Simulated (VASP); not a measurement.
# GaRe2Sb3 (P-3m1) in VASP: a series of runs, part 2 of 2

VASP 6.6.1.

## 5. Single point, PBE

This run uses another cell than the first one, of 22.13 Å³/atom.

File INCAR:

```
  PREC = Accurate
  ENCUT = 520
  EDIFF = 1E-6
  ISMEAR = 0
  SIGMA = 0.1
  LREAL = False
  LASPH = True
  NELM = 80
  ALGO = Normal
  ISIF = 2
  LWAVE = False
  LCHARG = False
  GGA = PE
  NBANDS = 30
```

File KPOINTS:

```
Automatic mesh
0
Gamma
  12 12 6
```

File POSCAR:

```
GaRe2Sb3
1.0
    4.5578073087      0.0000000000      0.0000000000
   -2.2789036543      3.9471769149      0.0000000000
    0.0000000000      0.0000000000      7.3801284195
Ga Re Sb
1 2 3
Direct
    0.0000000000      0.0000000000      0.5000000000
    0.6666666667      0.3333333333      0.0954362734
    0.3333333333      0.6666666667      0.9045637266
    0.0000000000      0.0000000000      0.0000000000
    0.6666666667      0.3333333333      0.7244652576
    0.3333333333      0.6666666667      0.2755347424
```

Potentials or basis: VASP PAW PBE potentials, release 64 (Ga_d, Re, Sb).

Command:

```sh
$ cat potpaw_PBE.64/Ga_d/POTCAR potpaw_PBE.64/Re/POTCAR potpaw_PBE.64/Sb/POTCAR > POTCAR
$ mpirun -np 1 vasp_std > vasp.out
```

OUTCAR:

```text
PREC = Accurate
   ENCUT = 520
   EDIFF = 1E-6
   ISMEAR = 0
   LREAL = False
   LASPH = True
   NELM = 80
   ISIF = 2
   GGA = PE

 ion  position               nearest neighbor table
   1  0.000  0.000  0.500-   5 3.11   6 3.11   6 3.11   5 3.11   5 3.11   6 3.11
   2  0.667  0.333  0.095-   4 2.72   4 2.72   4 2.72   5 2.74   6 2.95   6 2.95   6 2.95   3 2.98
                             3 2.98   3 2.98
   3  0.333  0.667  0.905-   4 2.72   4 2.72   4 2.72   6 2.74   5 2.95   5 2.95   5 2.95   2 2.98
                             2 2.98   2 2.98
   4  0.000  0.000  0.000-   2 2.72   3 2.72   3 2.72   2 2.72   2 2.72   3 2.72   5 3.33   6 3.33
                             5 3.33   6 3.33   5 3.33   6 3.33
   5  0.667  0.333  0.724-   2 2.74   3 2.95   3 2.95   3 2.95   1 3.11   1 3.11   1 3.11   4 3.33
                             4 3.33   4 3.33
   6  0.333  0.667  0.276-   3 2.74   2 2.95   2 2.95   2 2.95   1 3.11   1 3.11   1 3.11   4 3.33
                             4 3.33   4 3.33

  LATTYP: Found a hexagonal cell.
 ALAT       =     4.5578073087
 C/A-ratio  =     1.6192278259

  Lattice vectors:

 A1 = (   4.5578073087,   0.0000000000,   0.0000000000)
[... 190 lines left out ...]
 fundamental gap:      0.0066612369
 Fermi energy:         7.5740147479

 k-point     1 :       0.0000    0.0000    0.0000
  band No.  band energies     occupation
      1      -7.3809      2.00000
      2      -7.3809      2.00000
      3      -7.3609      2.00000
      4      -7.3578      2.00000
      5      -7.3578      2.00000
      6      -5.2447      2.00000
[... 781 lines left out ...]
     29      10.9333      0.00000
     30      11.4906      0.00000

 [... further k-points ...]

------------------------ aborting loop because EDIFF is reached ----------------------------------------

  FORCE on cell =-STRESS in cart. coord.  units (eV):
  Direction    XX          YY          ZZ          XY          YZ          ZX
  --------------------------------------------------------------------------------------
  -------------------------------------------------------------------------------------
  Total       -0.0349404     -0.0349404     -0.0502266     -0.0000000      0.0000000      0.0000000
  in kB       -0.4216300     -0.4216300     -0.6060907     -0.0000000      0.0000000      0.0000000
  external PRESSURE =      -0.4831169 kB  Pullay stress =       0.0000000 kB

 VOLUME and BASIS-vectors are now :
 -----------------------------------------------------------------------------
  energy-cutoff  :      520.00
  volume of cell :      132.77
      direct lattice vectors                 reciprocal lattice vectors
     4.557807309  0.000000000  0.000000000     0.219403747  0.126672812  0.000000000
    -2.278903654  3.947176915  0.000000000     0.000000000  0.253345624  0.000000000
     0.000000000  0.000000000  7.380128420     0.000000000  0.000000000  0.135498997

 POSITION                                       TOTAL-FORCE (eV/Angst)
 -----------------------------------------------------------------------------------
      0.00000      0.00000      3.69006         0.000000      0.000000     -0.000000
      2.27890      1.31573      0.70433         0.000000     -0.000000      0.026713
     -0.00000      2.63145      6.67580        -0.000000      0.000000     -0.026713
      0.00000      0.00000      0.00000         0.000000      0.000000     -0.000000
      2.27890      1.31573      5.34665        -0.000000     -0.000000      0.010344
     -0.00000      2.63145      2.03348         0.000000      0.000000     -0.010344
 -----------------------------------------------------------------------------------
    total drift:                                0.000000     -0.000000      0.000000

  FREE ENERGIE OF THE ION-ELECTRON SYSTEM (eV)
  ---------------------------------------------------
  free  energy   TOTEN  =       -37.1925197504 eV

  energy  without entropy=      -37.1629409329  energy(sigma->0) =      -37.17773034
```

OSZICAR:

```text
N       E                     dE             d eps       ncg     rms          rms(c)
DAV:   1     0.264549721450E+03    0.26455E+03   -0.17376E+04 10624   0.158E+03
DAV:   2    -0.828425153324E+01   -0.27283E+03   -0.26061E+03 10434   0.538E+02
DAV:   3    -0.373109660854E+02   -0.29027E+02   -0.28140E+02 10552   0.129E+02
DAV:   4    -0.383366356509E+02   -0.10257E+01   -0.10079E+01 10216   0.356E+01
DAV:   5    -0.383815456929E+02   -0.44910E-01   -0.44649E-01 10984   0.718E+00    0.317E+01
DAV:   6    -0.375420999722E+02    0.83945E+00   -0.40987E+00 11216   0.308E+01    0.944E+00
DAV:   7    -0.374829721314E+02    0.59128E-01   -0.29767E+00 11384   0.213E+01    0.880E+00
DAV:   8    -0.371937024071E+02    0.28927E+00   -0.75030E-01 11288   0.139E+01    0.118E+00
DAV:   9    -0.371938390759E+02   -0.13667E-03   -0.97068E-02 11604   0.270E+00    0.426E-01
DAV:  10    -0.371925251065E+02    0.13140E-02   -0.67555E-03 11152   0.956E-01    0.979E-02
DAV:  11    -0.371925053913E+02    0.19715E-04   -0.59197E-04 10556   0.223E-01    0.334E-02
DAV:  12    -0.371925166417E+02   -0.11250E-04   -0.57211E-05  9346   0.502E-02    0.102E-02
DAV:  13    -0.371925204459E+02   -0.38042E-05   -0.51813E-06  8186   0.270E-02    0.781E-03
DAV:  14    -0.371925197504E+02    0.69550E-06   -0.47021E-07  4824   0.173E-02
   1 F= -.37192520E+02 E0= -.37177730E+02  d E =-.295788E-01
```

stdout:

```text
POSCAR found type information on POSCAR GaReSb
 POSCAR found :  3 types and       6 ions
 scaLAPACK will be used
 LDA part: xc-table for (Slater+PW92), standard interpolation
 POSCAR, INCAR and KPOINTS ok, starting setup
 FFT: planning ... GRIDC
 FFT: planning ... GRID_SOFT
 FFT: planning ... GRID
 WAVECAR not read
 entering main loop
```

Wall time 4 min (1 thread of Intel Xeon 6975P-C (Granite Rapids), shared host); peak memory 0.53 GiB.

Results:

| Item | Value |
| --- | --- |
| Free energy | -37.1925 eV |
| Pressure | 0.0 GPa |
| Largest force | 0.027 eV/Å |
| Band gap on the k mesh | zero (bands 21 and 22 overlap by 1.04 eV) |

Forces on the atoms (eV/Å):
```
Ga   0.000  0.000  0.000
Re   0.000  0.000  0.027
Re   0.000  0.000 -0.027
Sb   0.000  0.000  0.000
Sb   0.000  0.000  0.010
Sb   0.000  0.000 -0.010
```

Caveat: spin-orbit coupling is left out, which moves the levels of the heavy elements.

## 6. Overview

| task | cell | k mesh | cutoff (eV) | gap on the mesh (eV) | pressure (GPa) | relaxed volume (Å³/atom) | largest force (eV/Å) |
| --- | --- | --- | --- | --- | --- | --- | --- |
| single point | a = 4.552, b = 4.552, c = 7.592 Å, angles 90.0, 90.0, 120.0°, 6 atoms, atomic positions A | 6 × 6 × 2 | 520 | none | 8.1 | - | 1.84 |
| relaxation of cell and atoms | relaxed from a = 4.552, b = 4.552, c = 7.592 Å, angles 90.0, 90.0, 120.0°, 6 atoms, atomic positions A | 6 × 6 × 2 | 600 | none | 0.2 | 22.14 | 0.01 |
| relaxation of cell and atoms | relaxed from a = 4.550, b = 4.550, c = 7.450 Å, angles 90.0, 90.0, 120.0°, 6 atoms, atomic positions B | 6 × 6 × 4 | 600 | none | 0.1 | 22.25 | 0.03 |
| single point | a = 4.558, b = 4.558, c = 7.380 Å, angles 90.0, 90.0, 120.0°, 6 atoms, atomic positions C | 12 × 12 × 6 | 520 | none | 0.0 | - | 0.03 |

Alike in all rows: level PBE; potentials or basis VASP PAW PBE potentials, release 64 (Ga_d, Re, Sb); no spin polarisation; smearing gaussian 0.1 eV.

Caveats: some runs use coarse meshes; spin-orbit coupling is left out, which moves the levels of the heavy elements; forces of over 1 eV/Å act on the atoms, so gaps and moduli don't describe the material at rest (at least some runs).

Absolute energies hang on the potentials; compare differences alone.

The gap in the log of VASP goes by the Fermi energy; the results here count the filled bands.